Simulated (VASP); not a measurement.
Runs of VASP 6.6.1 on TlBr. The structure is that of space group Pm-3m (No. 221), or close to it. The cells are those of the table. 

| task | level | cell | k mesh | smearing | gap on the mesh (eV) | pressure (GPa) | relaxed volume (Å³/atom) |
| --- | --- | --- | --- | --- | --- | --- | --- |
| relaxation of cell and atoms | PBEsol+D4 | relaxed from a = 3.980 Å, 2 atoms | 7 × 7 × 7 | fermi-dirac 0.05 eV | 2.19 | 0.0 | 31.46 |
| relaxation of cell and atoms | revPBE+D3(BJ) | relaxed from a = 3.980 Å, 2 atoms | 7 × 7 × 7 | fermi-dirac 0.05 eV | 2.53 | 0.0 | 34.53 |
| single point | PBE | a = 3.980 Å, 2 atoms | 7 × 7 × 7 | gaussian 0.029 eV | 2.30 | 1.2 | - |
| single point | PBE | a = 3.980 Å, 2 atoms | 3 × 3 × 3 | fermi-dirac 0.02 eV | (b) | (c) | - |
| single point | revPBE+D3(BJ) | a = 4.297 Å, 2 atoms | 7 × 7 × 7 | fermi-dirac 0.05 eV | 2.63 | 0.0 | - |
| single point | PBE | a = 3.980 Å, 2 atoms | 6 × 6 × 6 | fermi-dirac 0.02 eV | (a) | 1.2 | - |
| single point | PBEsol+D4 | a = 3.978 Å, 2 atoms | 7 × 7 × 7 | fermi-dirac 0.05 eV | 2.19 | 0.0 | - |

Alike in all rows: potentials or basis VASP PAW PBE potentials, release 64 (Tl_d, Br); no spin polarisation; cutoff (eV) 500.

Task: Estimate the missing entries.

Result: (a) 1.86; (b) 3.64; (c) 1.1.

Caveats: some runs use coarse meshes; spin-orbit coupling is left out, which moves the levels of the heavy elements; an odd mesh through Γ misses points on the zone boundary, where band edges can lie (at least some runs); the PAW data sets were made with another functional, which shifts forces and pressure a little (at least some runs).

A k mesh can miss the band edges, and the runs leave out spin-orbit coupling on Br, Tl.

Wall-clock times with 2 atoms in the input: revPBE+D3(BJ) single point, 14 s; PBE single point (3 runs), 8.2 to 17 s each; PBEsol+D4 single point, 16 s; PBEsol+D4 cell relaxation, 30 s; revPBE+D3(BJ) cell relaxation, 80 s. They ran on one MPI rank of Intel Xeon Platinum 8259CL (Skylake/Cascade Lake). Launch command: `mpirun -np 1 vasp_std > vasp.out`. Each time covers all that its run computed. The hosts were shared, so the times are rough.
